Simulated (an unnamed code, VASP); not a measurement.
One calculation of Ti, two programs

The input POSCAR:

```
Ti
1.0
   -1.6583343322      1.6258179727      1.6258179727
    1.6258179727     -1.6583343322      1.6258179727
    1.6258179727      1.6258179727     -1.6583343322
Ti
1
Direct
    0.0000000000      0.0000000000      0.0000000000
```

File INCAR.step1:

```
SYSTEM = Ti
ALGO = Normal
EDIFF = 1E-4
ENCUT = 520
GGA = PE
ISMEAR = -1
LASPH = .True.
LCHARG = .False.
LREAL = .False.
LWAVE = .True.
NBANDS = 12
NELM = 80
PREC = Accurate
SIGMA = 0.05
```

The input INCAR.step2:

```
SYSTEM = Ti
ALGO = Normal
EDIFF = 1E-8
ENCUT = 520
ISIF = 2
ISMEAR = -1
ISTART = 1
LASPH = .True.
LCHARG = .False.
LEFG = .True.
LMIXTAU = .True.
LREAL = .False.
LWAVE = .False.
METAGGA = R2SCAN
NBANDS = 12
NELM = 80
PREC = Accurate
SIGMA = 0.05
```

Contents of KPOINTS:

```
k-points
0
Gamma
  18 18 18
  0 0 0
```

Input for the unnamed code:

```yaml
crystal:
  lattice:
    - [-1.6583343322, 1.6258179727, 1.6258179727]
    - [1.6258179727, -1.6583343322, 1.6258179727]
    - [1.6258179727, 1.6258179727, -1.6583343322]
  atoms:
    - { symbol: Ti, position: [0.0, 0.0, 0.0] }
kpoints:
  mp_grid: { grid: [18, 18, 18] }
scf:
  occupations: { method: fermi_dirac, width: 0.05 }
hamiltonian:
  xc: r2scan
  pseudopotentials: { kind: all_electron, datasets: crystal }
output:
  forces: true
  stress: true
  eigenvalues: true
  efg: { contact_densities: true }
```

Change from the starting cell: equal xy, yz and zx shear strains of -2 %, crystal datasets.

Alike in both runs: task electric field gradients; functional r2SCAN; k mesh 18 × 18 × 18; occupations fermi-dirac, width 0.05 eV; no spin polarisation.

|  | VASP | unnamed code |
| --- | --- | --- |
| version | VASP 6.6.1 | unnamed code |
| potentials or method | VASP PAW PBE potentials, release 64 (Ti_sv), cutoff 520 eV | all-electron PAW with datasets made for the crystal, scalar-relativistic |

```csv
,VASP,unnamed code,unnamed code less VASP
pressure (GPa),0.5,0.1,-0.40
"traceless stress, the component that is largest in VASP (GPa)",0.79,0.78,-0.007
size of Vzz on the site where it differs most (V/Å²),12.4,12.3,-0.08
```

VASP's potentials were made for PBE, not for r2SCAN. The unnamed code ran all-electron here, and VASP with PAW potentials.

Run times:

|  | unnamed code | VASP |
| --- | --- | --- |
| wall time | 24 s | not given |
| run on | 1 thread | 1 core |
| processor | Arm Neoverse V2 | Intel Xeon Platinum 8488C (Sapphire Rapids) |
| launch command | `dft run input.yaml --threads 1 --pin off --max-ram 2048MiB --backend cpu --events-out ev --progress --plain --runs-dir out` | `mpirun -np 1 vasp_std > vasp.out` |

Each run was timed once on a host shared with other jobs, which can slow it. A run may also have computed things that aren't shown. The unnamed code was a development build. These times show the scale of the cost.
